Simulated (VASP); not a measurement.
# Si4O7 (a cell with a defect) in VASP: further runs, part 2 of 2

VASP 6.6.1. Earlier steps stand in the parts before.

**4. Single point, PBE**

The input, INCAR:

```
PREC = Accurate
ENCUT = 520
EDIFF = 1E-6
ISMEAR = 0
SIGMA = 0.05
LREAL = False
LASPH = True
NELM = 60
ALGO = Normal
ISIF = 2
LWAVE = False
LCHARG = False
GGA = PE
NBANDS = 40
```

The input, KPOINTS:

```
Automatic mesh
0
Gamma
  4 4 4
```

The input, POSCAR:

```
Si4O7
1.0
    5.0799801732      0.0000000000      0.0000000000
    0.0000000000      5.0799801732      0.0000000000
    0.0000000000      0.0000000000      7.0914769300
Si O
4 7
Direct
    0.2944292339      0.2944292339      0.0000000000
    0.2055707661      0.7944292339      0.2500000000
    0.7055707661      0.7055707661      0.5000000000
    0.7944292339      0.2055707661      0.7500000000
    0.4053663613      0.7409644515      0.4248320116
    0.7590355485      0.9053663613      0.6748320116
    0.5946336387      0.2590355485      0.9248320116
    0.7409644515      0.4053663613      0.5751679884
    1.1923926827      1.1621995705      0.1965904320
    0.2590355485      0.5946336387      0.0751679884
    0.0946336387      0.2409644515      0.8251679884
```

Potentials or basis: VASP PAW PBE potentials, release 64 (Si, O).

Started as:

```console
cat potpaw_PBE.64/Si/POTCAR potpaw_PBE.64/O/POTCAR > POTCAR
mpirun -np 1 vasp_std > vasp.out
```

OUTCAR:

```text
PREC = Accurate
   ENCUT = 520
   EDIFF = 1E-6
   ISMEAR = 0
   LREAL = False
   LASPH = True
   NELM = 60
   ISIF = 2
   GGA = PE

 ion  position               nearest neighbor table
   1  0.294  0.294  0.000-  11 1.63  10 1.63   7 1.63   9 1.63   2 3.13   4 3.13   2 3.13   4 3.13

   2  0.206  0.794  0.250-   5 1.63  10 1.63   9 1.91   3 3.13   1 3.13   1 3.13   3 3.13
   3  0.706  0.706  0.500-   6 1.63   5 1.63   8 1.63   4 3.13   2 3.13   4 3.13   2 3.13
   4  0.794  0.206  0.750-   7 1.63   8 1.63   6 1.63  11 1.63   1 3.13   3 3.13   3 3.13   1 3.13

   5  0.405  0.741  0.425-   2 1.63   3 1.63
   6  0.759  0.905  0.675-   3 1.63   4 1.63
   7  0.595  0.259  0.925-   4 1.63   1 1.63
   8  0.741  0.405  0.575-   4 1.63   3 1.63
   9  0.192  0.162  0.197-   1 1.63   2 1.91
  10  0.259  0.595  0.075-   2 1.63   1 1.63
  11  0.095  0.241  0.825-   1 1.63   4 1.63

  LATTYP: Found a simple tetragonal cell.
 ALAT       =     5.0799801732
 C/A-ratio  =     1.3959654739

  Lattice vectors:

 A1 = (   5.0799801732,   0.0000000000,   0.0000000000)
 A2 = (   0.0000000000,   5.0799801732,   0.0000000000)
 A3 = (   0.0000000000,   0.0000000000,   7.0914769300)

Analysis of symmetry for initial positions (statically):
=====================================================================
 Subroutine PRICEL returns:
 Original cell was already a primitive cell.

 Routine SETGRP: Setting up the symmetry group for a
 simple tetragonal supercell.

 Subroutine GETGRP returns: Found  1 space group operations
 (whereof  1 operations were pure point group operations)
 out of a pool of 16 trial point group operations.

The static configuration has the point symmetry C_1 .

Analysis of symmetry for dynamics (positions and initial velocities):
=====================================================================
 Subroutine PRICEL returns:
 Original cell was already a primitive cell.
[... 149 lines left out ...]
  Thomas-Fermi vector in A             =   2.252782
   LORBIT       =      0    0 simple, 1 ext, 2 COOP (PROOUT), +10 PAW based schemes
   GGA     = PE    functional components
   LHFCALC =     F    Hartree Fock is set to
   AEXX    =    0.0000 exact exchange contribution
   IVDW    =     0    specifies the selected vdW correction
   LEPSILON=     F    determine dielectric tensor
   LRPA    =     F    only Hartree local field effects (RPA)
 non-spin polarized calculation
 Gauss-broadening in eV      SIGMA  =   0.05
  energy-cutoff  :      520.00
  volume of cell :      183.00
 maximum number of plane-waves:      4954
 NGX is ok and might be reduce to    40

 number of electron      57.9999989 magnetization

 Free energy of the ion-electron system (eV)
  ---------------------------------------------------
  ext. energy  EPLUGINS =         0.00000000
  ---------------------------------------------------
  free energy    TOTEN  =       -82.76756218 eV

  energy without entropy =      -82.76756218  energy(sigma->0) =      -82.76756218

 E-fermi :   1.7950     XC(G=0):  -7.9545

 val. band max:        1.5752950493   @ k =   0.5000   0.5000   0.5000
 cond. band min:       4.0110274883   @ k =   0.5000   0.0000   0.0000
 fundamental gap:      2.4357324390
 Fermi energy:         1.7949953305

 k-point     1 :       0.0000    0.0000    0.0000
  band No.  band energies     occupation
      1     -19.7443      2.00000
      2     -18.9424      2.00000
      3     -18.8255      2.00000
      4     -18.0637      2.00000
      5     -17.9487      2.00000
      6     -17.8910      2.00000
[... 1021 lines left out ...]
     39       9.6972      0.00000
     40      10.1208      0.00000

 [... further k-points ...]
[... 5 lines left out ...]
  --------------------------------------------------------------------------------------
  -------------------------------------------------------------------------------------
  Total       -3.6643224     -2.6591847     -1.4978594     -0.1213439      0.3099734      4.1866702
  in kB      -32.0806773    -23.2808248    -13.1135686     -1.0623507      2.7137776     36.6537660
  external PRESSURE =     -22.8250236 kB  Pullay stress =       0.0000000 kB

 VOLUME and BASIS-vectors are now :
 -----------------------------------------------------------------------------
  energy-cutoff  :      520.00
  volume of cell :      183.00
      direct lattice vectors                 reciprocal lattice vectors
     5.079980173  0.000000000  0.000000000     0.196851162  0.000000000  0.000000000
     0.000000000  5.079980173  0.000000000     0.000000000  0.196851162  0.000000000
     0.000000000  0.000000000  7.091476930     0.000000000  0.000000000  0.141014349

 POSITION                                       TOTAL-FORCE (eV/Angst)
 -----------------------------------------------------------------------------------
      1.49569      1.49569      0.00000        -0.607366      0.347315      0.266748
      1.04430      4.03568      1.77287        -2.959416      1.869696      0.950377
      3.58429      3.58429      3.54574         2.340495      0.257967     -1.366784
      4.03568      1.04430      5.31861         0.280387     -0.086788     -0.185594
      2.05925      3.76408      3.01269         0.174240      0.296910     -0.290782
      3.85589      4.59924      4.78556        -0.111121      0.151972      0.352947
      3.02073      1.31590      6.55842        -0.326996     -0.216728      0.368162
      3.76408      2.05925      4.07879        -0.155810     -0.181180      0.164387
      0.97735      0.82397      1.39412         0.961572     -4.578650      0.247438
      1.31590      3.02073      0.53305         0.321141      2.235104     -0.350253
      0.48074      1.22409      5.85166         0.082873     -0.095619     -0.156645
 -----------------------------------------------------------------------------------
    total drift:                                0.000357     -0.000136     -0.000149

  FREE ENERGIE OF THE ION-ELECTRON SYSTEM (eV)
  ---------------------------------------------------
  free  energy   TOTEN  =       -82.7675621826 eV

  energy  without entropy=      -82.7675621826  energy(sigma->0) =      -82.76756218
```

OSZICAR:

```text
N       E                     dE             d eps       ncg     rms          rms(c)
DAV:   1     0.373566537602E+03    0.37357E+03   -0.28987E+04  2880   0.129E+03
DAV:   2    -0.602670758157E+02   -0.43383E+03   -0.42367E+03  3560   0.299E+02
DAV:   3    -0.937892933650E+02   -0.33522E+02   -0.33355E+02  3512   0.906E+01
DAV:   4    -0.942688203373E+02   -0.47953E+00   -0.47889E+00  3720   0.118E+01
DAV:   5    -0.942755000003E+02   -0.66797E-02   -0.66786E-02  3632   0.136E+00    0.264E+01
DAV:   6    -0.827397497425E+02    0.11536E+02   -0.48152E+01  3320   0.330E+01    0.126E+01
DAV:   7    -0.827705246947E+02   -0.30775E-01   -0.14490E+00  3464   0.588E+00    0.479E+00
DAV:   8    -0.827556282264E+02    0.14896E-01   -0.94004E-02  3824   0.192E+00    0.197E+00
DAV:   9    -0.827649728908E+02   -0.93447E-02   -0.39626E-02  3456   0.137E+00    0.333E-01
DAV:  10    -0.827662893340E+02   -0.13164E-02   -0.31773E-03  3480   0.367E-01    0.200E-01
DAV:  11    -0.827672870531E+02   -0.99772E-03   -0.12819E-03  3456   0.216E-01    0.948E-02
DAV:  12    -0.827675151013E+02   -0.22805E-03   -0.15820E-04  3512   0.941E-02    0.200E-02
DAV:  13    -0.827675578071E+02   -0.42706E-04   -0.80026E-05  3608   0.576E-02    0.148E-02
DAV:  14    -0.827675610657E+02   -0.32587E-05   -0.71017E-06  3576   0.214E-02    0.816E-03
DAV:  15    -0.827675620797E+02   -0.10140E-05   -0.39087E-06  3440   0.117E-02    0.388E-03
DAV:  16    -0.827675621826E+02   -0.10288E-06   -0.45401E-07  2712   0.605E-03
   1 F= -.82767562E+02 E0= -.82767562E+02  d E =-.185105E-11
```

stdout:

```text
POSCAR found type information on POSCAR SiO
 POSCAR found :  2 types and      11 ions
 scaLAPACK will be used
 LDA part: xc-table for (Slater+PW92), standard interpolation
 POSCAR, INCAR and KPOINTS ok, starting setup
 FFT: planning ... GRIDC
 FFT: planning ... GRID_SOFT
 FFT: planning ... GRID
 WAVECAR not read
 entering main loop
```

Run time: 4.7 min. Hardware: 1 thread of Intel Xeon Platinum 8275CL at 3.00GHz (Skylake/Cascade Lake), shared host; peak memory 0.38 GiB.

What came out:

```
Free energy            : -82.7676 eV
Pressure               : -2.3 GPa
Largest force          : 4.685 eV/Å
Band gap on the k mesh : 2.44 eV
```

Forces in eV/Å, atoms in the order of the input:
```
Si  -0.607  0.347  0.267
Si  -2.959  1.870  0.950
Si   2.340  0.258 -1.367
Si   0.280 -0.087 -0.186
O    0.174  0.297 -0.291
O   -0.111  0.152  0.353
O   -0.327 -0.217  0.368
O   -0.156 -0.181  0.164
O    0.962 -4.579  0.247
O    0.321  2.235 -0.350
O    0.083 -0.096 -0.157
```

Caveat: the cell differs from its parent crystal (atoms taken out, atom 9 moved 1.000 of the way to it and +0.450 Å across, host rigid).

**5. Single point, PBE**

The input, INCAR:

```
PREC = Accurate ; ENCUT = 520
EDIFF = 1E-6 ; ISMEAR = 0
SIGMA = 0.05 ; LREAL = False
LASPH = True ; NELM = 100
ALGO = Normal ; ISIF = 2
LWAVE = False ; LCHARG = True
GGA = PE ; LELF = True
LVHAR = True ; NBANDS = 40
```

The input, KPOINTS:

```
regular mesh
0
Gamma
  4 4 4
```

POSCAR: that of step 4 with these lines changed.

```diff
@@ -16,3 +16,3 @@
     0.7409644515      0.4053663613      0.5751679884
-    1.1923926827      1.1621995705      0.1965904320
+    0.9539381301      0.6914696168      0.3034095680
     0.2590355485      0.5946336387      0.0751679884
```

Started as:

```console
cat potpaw_PBE.64/Si/POTCAR potpaw_PBE.64/O/POTCAR > POTCAR
mpirun -np 1 vasp_std > vasp.out
```

Run time: 4 min. Hardware: 1 thread of Intel Xeon 8481C, shared host; peak memory 0.38 GiB.

It converged, with:

```
Free energy            : -81.8655 eV
Pressure               : 2.5 GPa
Largest force          : 14.484 eV/Å
Band gap on the k mesh : 2.63 eV
```

Forces on the atoms (eV/Å):
```
Si   -0.428  -1.477   1.791
Si    8.374   4.968  -4.502
Si    1.462  -0.887  -1.650
Si    0.167   0.411   0.471
O     1.780   0.255   0.598
O     0.224  -0.331  -0.826
O     0.415  -0.102  -0.312
O    -0.090   0.073  -0.039
O   -12.867  -2.116   6.306
O     1.271  -0.752  -1.307
O    -0.307  -0.043  -0.530
```

Stress tensor (GPa, compression positive):
```
10.43  3.17 -0.27
 3.17 -1.87  1.67
-0.27  1.67 -1.08
```

Levels at points of the mesh, in eV from the valence-band top:
```csv
k point,band 27,band 28,band 29,band 30,band 31,band 32
"(0.00, 0.00, 0.00)",-2.87,-2.41,-1.20,3.39,3.80,5.60
"(0.50, 0.00, 0.00)",-3.03,-2.61,-0.90,3.53,4.02,5.39
"(0.00, 0.50, 0.00)",-2.90,-2.60,-0.07,2.63,4.36,5.16
"(0.50, 0.50, 0.00)",-2.94,-2.47,-0.08,2.94,4.35,5.13
"(0.00, 0.00, 0.50)",-2.90,-2.63,-0.95,2.85,4.41,5.38
"(0.50, 0.00, 0.50)",-2.90,-2.48,-1.03,3.61,4.25,4.99
"(0.00, 0.50, 0.50)",-2.95,-2.39,-0.15,2.77,4.40,4.97
"(0.50, 0.50, 0.50)",-3.00,-2.55,0.00,2.86,4.56,5.09
```

Caveat: the cell differs from its parent crystal (atoms taken out, atom 9 moved 0.000 of the way to it and -0.450 Å across, host rigid).

**6. Summary**

| cell | gap on the mesh (eV) | pressure (GPa) | largest force (eV/Å) |
| --- | --- | --- | --- |
| as given, atomic positions A | 2.27 | -3.0 | 4.94 |
| as given, atomic positions B | 1.87 | 4.0 | 14.57 |
| as given, atomic positions C | 2.44 | -2.3 | 4.69 |
| as given, atomic positions D | 2.63 | 2.5 | 14.48 |

Alike in all rows: task single point; level PBE; potentials or basis VASP PAW PBE potentials, release 64 (Si, O); no spin polarisation; k mesh 4 × 4 × 4; cutoff (eV) 520; smearing gaussian 0.05 eV.

Total energies depend on the potentials used, so only differences within one code and one set of settings carry meaning.
